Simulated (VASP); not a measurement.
The system is Pd.

```xyz
1
Lattice="0.0000 1.9600 1.9600 1.9600 0.0000 1.9600 1.9600 1.9600 0.0000" Properties=species:S:1:pos:R:3 pbc="T T T"
Pd    0.0000    0.0000    0.0000
```

```yaml
Program: VASP 6.6.1
Task: relaxation of cell and atoms
Functional: PBEsol
Potentials_or_basis: VASP PAW PBE potentials, release 64 (Pd)
Cutoff: 500 eV
k_mesh: 20 × 20 × 20
Occupations: methfessel-paxton, width 0.1 eV
Spin: no spin polarisation
```

At the start: pressure -6.8 GPa; volume 15.06 Å³/atom.

How do energy, volume and symmetry change on relaxing?

Over 4 steps the energy falls by 12.2 meV/atom and the volume is 14.51 Å³/atom (-3.7 %); space group Fm-3m (No. 225, to 0.1 Å) before and after.

The path:
| step | energy change (eV) | largest force (eV/Å) | pressure (GPa) | volume (Å³) |
| --- | --- | --- | --- | --- |
| 1 | 0.0000 | 0.0000 | -6.85 | 15.06 |
| 2 | 0.0206 | 0.0000 | 13.79 | 13.70 |
| 3 | -0.0122 | 0.0000 | -0.11 | 14.52 |
| 4 | -0.0122 | 0.0000 | 0.04 | 14.51 |

Final structure:
```
Pd
1.0
     0.00000    1.93580    1.93580
     1.93580    0.00000    1.93580
     1.93580    1.93580    0.00000
Pd
1
Direct
  0.00000 0.00000 0.00000
```

Caveat: the PAW data sets were made with another functional, which shifts forces and pressure a little.

Run time: the PBEsol cell relaxation behind this took 1.7 min of wall time on one MPI rank of Intel Xeon 8481C. Command: `mpirun -np 1 vasp_std > vasp.out`. The host was shared with other jobs, which can slow a run.
